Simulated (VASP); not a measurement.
A run of VASP 6.6.1 is set up as follows.

INCAR

```
  PREC = Accurate
  ENCUT = 500
  EDIFF = 1E-6
  ISMEAR = -1
  SIGMA = 0.3
  LREAL = False
  LASPH = True
  NELM = 200
  ALGO = Normal
  ISIF = 2
  LWAVE = False
  LCHARG = False
  ISPIN = 2
  MAGMOM = 1.5
  LORBIT = 11
  LMAXMIX = 4
  GGA = CA
  NBANDS = 16
  GGA_COMPAT = False
```

Contents of KPOINTS:

```
regular mesh
0
Gamma
  11 11 11
```

File POSCAR:

```
V
1.0
   -1.5144000000      1.5144000000      1.5144000000
    1.5144000000     -1.5144000000      1.5144000000
    1.5144000000      1.5144000000     -1.5144000000
V
1
Direct
    0.0000000000      0.0000000000      0.0000000000
```

Potentials or basis: VASP PAW LDA potentials, release 64 (V_sv).

Command:

```console
$ cat potpaw_LDA.64/V_sv/POTCAR > POTCAR
$ mpirun -np 1 vasp_std > vasp.out
```

(1) Predict the net moment.

(2) What does it give for the pressure?

## Answers

(1) 0.00 μB per cell.

(2) -14.7 GPa.

Caveat: the cell stands under tension; so wide a smearing shifts energies and pressures; the moments typed at the start vanished in this run.

Timing: the LDA single point behind this needed 17 s of wall time on one MPI rank of Intel Xeon 8481C. The host was shared with other jobs, which can slow a run.
